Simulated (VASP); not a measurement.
The system is Sn.

```
Sn
1.0
     0.00000    3.23334    3.23334
     3.23334    0.00000    3.23334
     3.23334    3.23334    0.00000
Sn
2
Direct
  0.00000 0.00000 0.00000
  0.25000 0.25000 0.25000
```

This isn't the form of Sn at room conditions, which is tetragonal (white tin).

```yaml
Program: VASP 6.6.1
Task: relaxation of volume and atoms at fixed shape
Functional: PBE
Potentials_or_basis: VASP PAW PBE potentials, release 64 (Sn_d)
Cutoff: 500 eV
k_mesh: 7 × 7 × 7
Occupations: methfessel-paxton, width 0.02 eV
Spin: no spin polarisation
```

At the start: pressure 3.8 GPa; volume 33.80 Å³/atom.

**Question.** Where does the relaxation end?

**Answer.** Over 3 steps the energy falls by 32.5 meV/atom and the volume is 36.79 Å³/atom (+8.8 %); space group Fd-3m (No. 227, to 0.1 Å) before and after.

Step by step:
```
step  energy change (eV)  largest force (eV/Å)  pressure (GPa)  volume (Å³)
   1              0.0000                0.0000            3.78        67.61
   2             -0.0586                0.0000           -0.94        75.70
   3             -0.0649                0.0000            0.02        73.58
```

Final structure:
```
CELL_PARAMETERS angstrom
0.00000 3.32586 3.32586
3.32586 0.00000 3.32586
3.32586 3.32586 0.00000
ATOMIC_POSITIONS crystal
Sn 0.00000 0.00000 0.00000
Sn 0.25000 0.25000 0.25000
```

Time and hardware: the PBE cell relaxation behind this (2 atoms in its input) took 65 s (wall time) on one MPI rank of Intel Xeon (Emerald Rapids). The command was `mpirun -np 1 vasp_std > vasp.out`. The host was shared, so the time is rough.
